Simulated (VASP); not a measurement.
# Ti (P2_13) in VASP: relaxation of cell and atoms with PBE

Aim: the relaxation of cell and atoms of Ti with PBE.

Everything below comes from runs of VASP 6.6.1. Logs are shortened: lines on timing, memory, paths and dates and some standing lists are left out, and cuts for length are marked.

## (1) The cell of the first run

The structure is cubic, space group P2_13 (No. 198). Conventional cell: a = 4.109 Å, b = 4.109 Å, c = 4.109 Å, α = 90.00°, β = 90.00°, γ = 90.00°. Ti (site symmetry 3) has 12 Ti at 2.75 to 3.09 Å within 3.6 Å.

## (2) Relaxation of cell and atoms, PBE

Input file INCAR:

```
PREC     = Accurate       # precision mode
ENCUT    = 550            # plane-wave cutoff, eV
EDIFF    = 1E-7           # SCF threshold, eV
ISMEAR   = 0              # smearing method
SIGMA    = 0.1            # smearing width, eV
LREAL    = False          # projectors in reciprocal space
LASPH    = True           # aspherical terms in the spheres
NELM     = 300            # most SCF steps
ALGO     = All            # electronic algorithm
ISIF     = 3              # what is computed and relaxed
LWAVE    = False          # write WAVECAR
LCHARG   = False          # write CHGCAR
GGA      = PE             # functional
IBRION   = 2              # ionic algorithm
NSW      = 90             # ionic steps
EDIFFG   = -0.04          # ionic threshold
GGA_COMPAT= False        
NELMIN   = 4            
ISEARCH  = 1            
KPAR     = 4
```

Input file KPOINTS:

```
Automatic mesh
0
Gamma
  4 4 4
```

Input file POSCAR:

```
Ti
1.0
    4.1091489800      0.0000000000      0.0000000000
    0.0000000000      4.1091489800      0.0000000000
    0.0000000000      0.0000000000      4.1091489800
Ti
4
Direct
    0.0299999900      0.0299999900      0.0299999900
    0.4700000100      0.9700000100      0.5299999900
    0.5299999900      0.4700000100      0.9700000100
    0.9700000100      0.5299999900      0.4700000100
```

Potentials or basis: VASP PAW PBE potentials, release 64 (Ti_sv).

Launch:

```
cat potpaw_PBE.64/Ti_sv/POTCAR > POTCAR
mpirun -np 4 vasp_std > vasp.out
```

OUTCAR:

```text
PREC = Accurate
   ENCUT = 550
   EDIFF = 1E-7
   ISMEAR = 0
   LREAL = False
   LASPH = True
   NELM = 300
   ISIF = 3
   GGA = PE
   IBRION = 2
   NSW = 90
   EDIFFG = -0.04
   NELMIN = 4

 ion  position               nearest neighbor table
   1  0.030  0.030  0.030-   2 2.75   3 2.75   4 2.75   2 2.75   4 2.75   3 2.75
   2  0.470  0.970  0.530-   1 2.75   3 2.75   4 2.75   1 2.75   3 2.75   4 2.75
   3  0.530  0.470  0.970-   1 2.75   2 2.75   4 2.75   4 2.75   2 2.75   1 2.75
   4  0.970  0.530  0.470-   1 2.75   2 2.75   3 2.75   3 2.75   1 2.75   2 2.75

  LATTYP: Found a simple cubic cell.
 ALAT       =     4.1091489800

  Lattice vectors:

 A1 = (   4.1091489800,   0.0000000000,   0.0000000000)
 A2 = (   0.0000000000,   4.1091489800,   0.0000000000)
 A3 = (   0.0000000000,   0.0000000000,   4.1091489800)

Analysis of symmetry for initial positions (statically):
=====================================================================
 Subroutine PRICEL returns:
 Original cell was already a primitive cell.

 Routine SETGRP: Setting up the symmetry group for a
 simple cubic supercell.

 Subroutine GETGRP returns: Found 12 space group operations
 (whereof  3 operations were pure point group operations)
 out of a pool of 48 trial point group operations.

The static configuration has the point symmetry C_3 .
 The point group associated with its full space group is T   .

Analysis of symmetry for dynamics (positions and initial velocities):
=====================================================================
 Subroutine PRICEL returns:
 Original cell was already a primitive cell.

 Routine SETGRP: Setting up the symmetry group for a
 simple cubic supercell.

 Subroutine GETGRP returns: Found 12 space group operations
 (whereof  3 operations were pure point group operations)
 out of a pool of 48 trial point group operations.

The dynamic configuration has the point symmetry C_3 .
 The point group associated with its full space group is T   .

 Subroutine INISYM returns: Found 12 space group operations
 (whereof  3 operations are pure point group operations),
 and found     1 'primitive' translations

----------------------------------------------------------------------------------------

                                     Primitive cell

  volume of cell :      69.3834

  direct lattice vectors                    reciprocal lattice vectors
     4.109148980  0.000000000  0.000000000     0.243359393  0.000000000  0.000000000
     0.000000000  4.109148980  0.000000000     0.000000000  0.243359393  0.000000000
     0.000000000  0.000000000  4.109148980     0.000000000  0.000000000  0.243359393

  length of vectors
     4.109148980  4.109148980  4.109148980     0.243359393  0.243359393  0.243359393

  position of ions in fractional coordinates (direct lattice)
     0.029999990  0.029999990  0.029999990
     0.470000010  0.970000010  0.529999990
     0.529999990  0.470000010  0.970000010
     0.970000010  0.529999990  0.470000010

  ion indices of the primitive-cell ions
   primitive index   ion index
                 1           1
                 2           2
                 3           3
                 4           4

----------------------------------------------------------------------------------------

 KPOINTS: Automatic mesh

Automatic generation of k-mesh.
 Grid dimensions read from file:
 generate k-points for:    4    4    4

 Generating k-lattice:

  Cartesian coordinates                     Fractional coordinates (reciprocal lattice)
     0.060839848  0.000000000  0.000000000     0.250000000  0.000000000  0.000000000
     0.000000000  0.060839848  0.000000000     0.000000000  0.250000000  0.000000000
     0.000000000  0.000000000  0.060839848     0.000000000  0.000000000  0.250000000

  Length of vectors
     0.060839848  0.060839848  0.060839848

  Shift w.r.t. Gamma in fractional coordinates (k-lattice)
     0.000000000  0.000000000  0.000000000

 Subroutine IBZKPT returns following result:
 ===========================================

 Found     11 irreducible k-points:

 Following reciprocal coordinates:
            Coordinates               Weight
  0.000000  0.000000  0.000000      1.000000
  0.250000  0.000000  0.000000      6.000000
  0.500000  0.000000  0.000000      3.000000
  0.250000  0.250000  0.000000     12.000000
  0.500000  0.250000  0.000000      6.000000
 -0.250000  0.500000  0.000000      6.000000
  0.500000  0.500000  0.000000      3.000000
  0.250000  0.250000  0.250000      8.000000
  0.500000  0.250000  0.250000     12.000000
  0.500000  0.500000  0.250000      6.000000
  0.500000  0.500000  0.500000      1.000000
   k-points           NKPTS =     11   k-points in BZ     NKDIM =     11   number of bands    NBANDS=     28
   number of dos      NEDOS =    301   number of ions     NIONS =      4
   total plane-waves  NPLWV =  32768
   dimension x,y,z NGX =    32 NGY =   32 NGZ =   32
   dimension x,y,z NGXF=    64 NGYF=   64 NGZF=   64
   ions per type =               4
   NGX,Y,Z   is equivalent  to a cutoff of  12.95, 12.95, 12.95 a.u.
   NGXF,Y,Z  is equivalent  to a cutoff of  25.89, 25.89, 25.89 a.u.
 SYSTEM =  unknown system
   PREC   = accura    normal or accurate (medium, high low for compatibility)
   ISTART =      0    job   : 0-new  1-cont  2-samecut
   ICHARG =      2    charge: 1-file 2-atom 10-const
   ISPIN  =      1    spin polarized calculation?
   LNONCOLLINEAR =      F non collinear calculations
   LSORBIT =      F    spin-orbit coupling
   LASPH  =      T    aspherical Exc in radial PAW
   ENCUT  =  550.0 eV  40.42 Ry    6.36 a.u.   7.86  7.86  7.86*2*pi/ulx,y,z
   NELM   =    300;   NELMIN=  4; NELMDL= -5     # of ELM steps
   EDIFF  = 0.1E-06   stopping-criterion for ELM
   LREAL  =      F    real-space projection
   EDIFFG = -.4E-01   stopping-criterion for IOM
   NSW    =     90    number of steps for IOM
   IBRION =      2    ionic relax: 0-MD 1-quasi-New 2-CG
   NFREE  =      1    steps in history (QN), initial steepest desc. (CG)
   ISIF   =      3    stress and relaxation
   ISYM   =      2    0-nonsym 1-usesym 2-fastsym
   POTIM  = 0.5000    time-step for ionic-motion
   TEBEG  =    0.0;   TEEND  =   0.0 temperature during run
   PSTRESS=    0.0 pullay stress
   NELECT =      48.0000    total number of electrons
   NUPDOWN=      -1.0000    fix difference up-down
   EMIN   =  10.00;   EMAX   =-10.00  energy-range for DOS
   EFERMI =   0.00;   METHOD = LEGACY
   ISMEAR =     0;   SIGMA  =   0.10  broadening in eV -4-tet -1-fermi 0-gaus
   EFERMI_NEDOS =   21; number of points for ismear=-14 and -15
   IALGO  =     58    algorithm
   IMIX   =      4    mixing-type and parameters
     AMIX     =   0.40;   BMIX     =  1.00
     AMIX_MAG =   1.60;   BMIX_MAG =  1.00
  volume/ion in A,a.u.               =      17.35       117.06
  Fermi-wavevector in a.u.,A,eV,Ry     =   1.447894  2.736122 28.523203  2.096396
  Thomas-Fermi vector in A             =   2.565797
   LORBIT       =      0    0 simple, 1 ext, 2 COOP (PROOUT), +10 PAW based schemes
   GGA     = PE    functional components
   LHFCALC =     F    Hartree Fock is set to
   AEXX    =    0.0000 exact exchange contribution
   IVDW    =     0    specifies the selected vdW correction
   LEPSILON=     F    determine dielectric tensor
   LRPA    =     F    only Hartree local field effects (RPA)
 conjugate gradient relaxation of ions
 non-spin polarized calculation
 Gauss-broadening in eV      SIGMA  =   0.10
  energy-cutoff  :      550.00
  volume of cell :       69.38
 maximum number of plane-waves:      2048
   NGX = 15   NGY = 15   NGZ = 15

--------------------------------------- Ionic step        1  -------------------------------------------

 number of electron      48.0000020 magnetization

 Free energy of the ion-electron system (eV)
  ---------------------------------------------------
  ext. energy  EPLUGINS =         0.00000000
  ---------------------------------------------------
  free energy    TOTEN  =       -30.59854763 eV

  energy without entropy =      -30.56043552  energy(sigma->0) =      -30.57949157

------------------------ aborting loop because EDIFF is reached ----------------------------------------

  FORCE on cell =-STRESS in cart. coord.  units (eV):
  Direction    XX          YY          ZZ          XY          YZ          ZX
  --------------------------------------------------------------------------------------
  -------------------------------------------------------------------------------------
  Total        0.7603044      0.7603044      0.7603044     -0.0000000      0.0000000      0.0000000
  in kB       17.5566821     17.5566821     17.5566821     -0.0000000      0.0000000      0.0000000
  external PRESSURE =      17.5566821 kB  Pullay stress =       0.0000000 kB

 VOLUME and BASIS-vectors are now :
 -----------------------------------------------------------------------------
  energy-cutoff  :      550.00
  volume of cell :       69.38
      direct lattice vectors                 reciprocal lattice vectors
     4.109148980  0.000000000  0.000000000     0.243359393  0.000000000  0.000000000
     0.000000000  4.109148980  0.000000000     0.000000000  0.243359393  0.000000000
     0.000000000  0.000000000  4.109148980     0.000000000  0.000000000  0.243359393
[... 115 lines left out ...]
 POSITION                                       TOTAL-FORCE (eV/Angst)
 -----------------------------------------------------------------------------------
      4.06498      4.06498      4.06498         0.051695      0.051695      0.051695
      2.04556      0.00871      2.02814        -0.051695     -0.051695      0.051695
      2.02814      2.04556      0.00871         0.051695     -0.051695     -0.051695
      0.00871      2.02814      2.04556        -0.051695      0.051695     -0.051695
 -----------------------------------------------------------------------------------
    total drift:                                0.000000      0.000000      0.000000

  FREE ENERGIE OF THE ION-ELECTRON SYSTEM (eV)
  ---------------------------------------------------
  free  energy   TOTEN  =       -31.2090922091 eV

  energy  without entropy=      -31.1796519862  energy(sigma->0) =      -31.19437210

--------------------------------------- Ionic step        5  -------------------------------------------

 number of electron      48.0000021 magnetization

 Free energy of the ion-electron system (eV)
  ---------------------------------------------------
  ext. energy  EPLUGINS =         0.00000000
  ---------------------------------------------------
  free energy    TOTEN  =       -31.22790739 eV

  energy without entropy =      -31.20051320  energy(sigma->0) =      -31.21421030

 E-fermi :   8.2049     XC(G=0): -11.5113

 val. band max:        8.1434605098   @ k =   0.5000   0.5000   0.2500
 cond. band min:       8.2132220056   @ k =   0.5000   0.5000   0.0000
 fundamental gap:      0.0697614958
 Fermi energy:         8.2049454403

 k-point     1 :       0.0000    0.0000    0.0000
  band No.  band energies     occupation
      1     -48.4939      2.00000
      2     -48.3314      2.00000
      3     -48.3314      2.00000
      4     -48.3314      2.00000
      5     -24.9747      2.00000
      6     -24.9747      2.00000
[... 20 lines left out ...]
     27      11.0210      0.00000
[... 331 lines left out ...]
 POSITION                                       TOTAL-FORCE (eV/Angst)
 -----------------------------------------------------------------------------------
      0.00208      0.00208      0.00208        -0.011963     -0.011963     -0.011963
      2.05204      4.10615      2.05619         0.011963      0.011963     -0.011963
      2.05619      2.05204      4.10615        -0.011963      0.011963      0.011963
      4.10615      2.05619      2.05204         0.011963     -0.011963      0.011963
 -----------------------------------------------------------------------------------
    total drift:                                0.000000      0.000000     -0.000000

  FREE ENERGIE OF THE ION-ELECTRON SYSTEM (eV)
  ---------------------------------------------------
  free  energy   TOTEN  =       -31.2279073908 eV

  energy  without entropy=      -31.2005115889  energy(sigma->0) =      -31.21420949

 reached required accuracy - stopping structural energy minimisation
```

Run time: 85 s. Hardware: 4 MPI ranks of AMD EPYC 7R13 (Zen 3), shared host; peak memory 0.17 GiB.

What came out:

```yaml
Free_energy: -31.2279 eV
Relaxed_volume: 17.33 Å³/atom
Relaxed_cell: a = 4.108 Å, b = 4.108 Å, c = 4.108 Å, α = 90.00°, β = 90.00°, γ = 90.00°
Space_group_after_relaxing_to_0.1_Å: Fm-3m (No. 225)
Energy_gained_by_relaxing: 157.3 meV/atom
Ionic_steps: 5
Pressure_after_relaxing: 0.1 GPa
Largest_force_after_relaxing: 0.021 eV/Å
Band_gap_on_the_k_mesh: zero (bands 24 and 25 overlap by 1.25 eV)
```

Forces on the atoms (eV/Å):
```
Ti  -0.012 -0.012 -0.012
Ti   0.012  0.012 -0.012
Ti  -0.012  0.012  0.012
Ti   0.012 -0.012  0.012
```

The path:
```
step  energy change (eV)  largest force (eV/Å)  pressure (GPa)  volume (Å³)
   1              0.0000                1.4592            1.76        69.38
   2             -0.3396                0.9667           -2.07        71.31
   3             -0.5099                0.3000           -6.08        73.93
   4             -0.6105                0.0895            2.93        67.60
   5             -0.6294                0.0207            0.11        69.34
```

Final structure:
```
Ti
1.0
     4.10823    0.00000    0.00000
     0.00000    4.10823    0.00000
     0.00000    0.00000    4.10823
Ti
4
Cartesian
  0.0021 0.0021 0.0021
  2.0520 4.1061 2.0562
  2.0562 2.0520 4.1061
  4.1061 2.0562 2.0520
```

Levels at points of the mesh, in eV from the Fermi level:
```
           k point  band 21  band 22  band 23  band 24  band 25  band 26  band 27  band 28
(0.00, 0.00, 0.00)    -1.69    -1.69    -1.69     0.89     0.89     0.89     2.82     2.83
(0.50, 0.00, 0.00)    -0.55    -0.55    -0.36    -0.36    -0.36    -0.36     1.20     1.20
(0.50, 0.50, 0.00)    -0.31    -0.31    -0.30    -0.30     0.01     0.01     0.02     0.02
(0.50, 0.50, 0.50)     0.67     0.67     0.67     0.67     0.78     0.78     0.78     0.78
```

Caveat: the k points lie up to 0.38 Å⁻¹ apart in the final cell, too coarse for converged energies and pressures of a metal.

The gap in the log of VASP goes by the Fermi energy; the results here count the filled bands.